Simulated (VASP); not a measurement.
Runs of VASP 6.6.1 on Au. The structure is that of space group I4/mmm (No. 139), or close to it. The cells are those of the table. 

```csv
cell,further INCAR settings,gap on the mesh (eV),pressure (GPa)
"a = 3.056, b = 3.056, c = 2.767 Å, angles 63.1, 63.1, 53.8°, 1 atom",ALGO = Fast; EDIFF = 1e-07; NBANDS = 12,none,2.0
"a = 2.881, b = 2.881, c = 3.104 Å, angles 57.4, 57.4, 65.2°, 1 atom",ALGO = Fast; EDIFF = 1e-07; NBANDS = 12,none,0.1
"a = 2.864, b = 2.864, c = 3.194 Å, angles 56.1, 56.1, 67.8°, 1 atom",ALGO = Fast; EDIFF = 1e-06; NBANDS = 12,none,0.2
"a = 3.208, b = 3.208, c = 2.620 Å, angles 65.9, 65.9, 48.2°, 1 atom",ALGO = Fast; EDIFF = 1e-07; NBANDS = 12,none,(a)
```

Alike in all rows: task single point; level PBE; potentials or basis VASP PAW PBE potentials, release 64 (Au); no spin polarisation; k mesh 28 × 28 × 28; cutoff (eV) 520; smearing gaussian 0.15 eV.

Estimate the missing entries.

(a) 12.2.

Caveats: spin-orbit coupling is left out, which moves the levels of the heavy elements; the stress differs along the axes, from -4 to 5 GPa (at least some runs); the stress differs along the axes, from -7 to 22 GPa (at least some runs).

A k mesh can miss the band edges, and the runs leave out spin-orbit coupling on Au.

A gap of «none» marks levels without a gap at the run's occupations.

Timing: 4 timed runs behind this (PBE single point) took 2.1 to 2.7 min of wall time each, on one MPI rank of Intel Xeon 6975P-C (Granite Rapids). Launch command: `mpirun -np 1 vasp_std > vasp.out`. The hosts were shared with other jobs.
